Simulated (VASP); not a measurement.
TlBr:

```
Tl Br
1.0
     3.98000    0.00000    0.00000
     0.00000    3.98000    0.00000
     0.00000    0.00000    3.98000
Tl Br
1 1
Direct
  0.00000 0.00000 0.00000
  0.50000 0.50000 0.50000
```

Base run:

| Quantity | Value |
| --- | --- |
| Program | VASP 6.6.1 |
| Functional | PBE-based global hybrid with 5 % exact exchange |
| Potentials or basis | VASP PAW PBE potentials, release 64 (Tl_d, Br) |
| Cutoff | 400 eV |
| k mesh | 4 × 4 × 4 |
| Occupations | gaussian, width 0.01 eV |
| Spin | no spin polarisation |

Its results: band gap on the k mesh 2.12 eV; pressure 1.2 GPa.

Q: The run is repeated on the same cell with these changes: functional from PBE-based global hybrid with 5 % exact exchange to PBE-based global hybrid with 35 % exact exchange; share of exact exchange from 0.05 to 0.35. What comes out?

A: Band gap on the k mesh 3.79 eV; pressure 0.5 GPa.

Caveats: the PAW data sets were made with another functional, which shifts forces and pressure a little; spin-orbit coupling is left out, which moves the levels of the heavy elements.

A k mesh can miss the band edges.

Timing: of two timed runs behind this (inputs of 2 atoms), the shorter took 4.1 min of wall time and the longer 8 min, on one MPI rank of AMD EPYC 7R43 (Zen 3). Launch command: `mpirun -np 1 vasp_std > vasp.out`. The hosts were shared with other jobs, which can slow a run.
